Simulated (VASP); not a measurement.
# Ti: single point with PBE

The system is Ti.

```
Ti
1.0
     2.68375    0.00000    0.00000
     0.00000    2.68375    0.00000
     0.00000    0.00000    2.68375
Ti
1
Direct
  0.00000 0.00000 0.00000
```

This cell differs from its parent crystal: volume scaled by 1.05.

- Program: VASP 6.6.1
- Task: single point
- Functional: PBE
- Potentials or basis: VASP PAW PBE potentials, release 64 (Ti_sv)
- Cutoff: 520 eV
- k mesh: 15 × 15 × 15
- Occupations: fermi-dirac, width 0.05 eV
- Spin: no spin polarisation
- Dipole correction: no
- Further INCAR settings: ALGO = Normal; EDIFF = 1e-06; NBANDS = 12

* Pressure: -3.5 GPa
* Band gap on the k mesh: zero (band 6 reaches 7.67 eV, above the bottom of band 7 at 5.86 eV)

Levels at points of the mesh, in eV from the Fermi level:
| k point | band 2 | band 3 | band 4 | band 5 | band 6 | band 7 | band 8 | band 9 | band 10 | band 11 |
| --- | --- | --- | --- | --- | --- | --- | --- | --- | --- | --- |
| (0.00, 0.00, 0.00) | -32.47 | -32.47 | -32.47 | -5.58 | -1.18 | -1.18 | 3.71 | 3.71 | 3.71 | 15.17 |

Wall time 7.5 s on 1 thread of Intel(R) Xeon(R) 6975P-C (Granite Rapids) (shared host), peak memory 0.13 GiB.
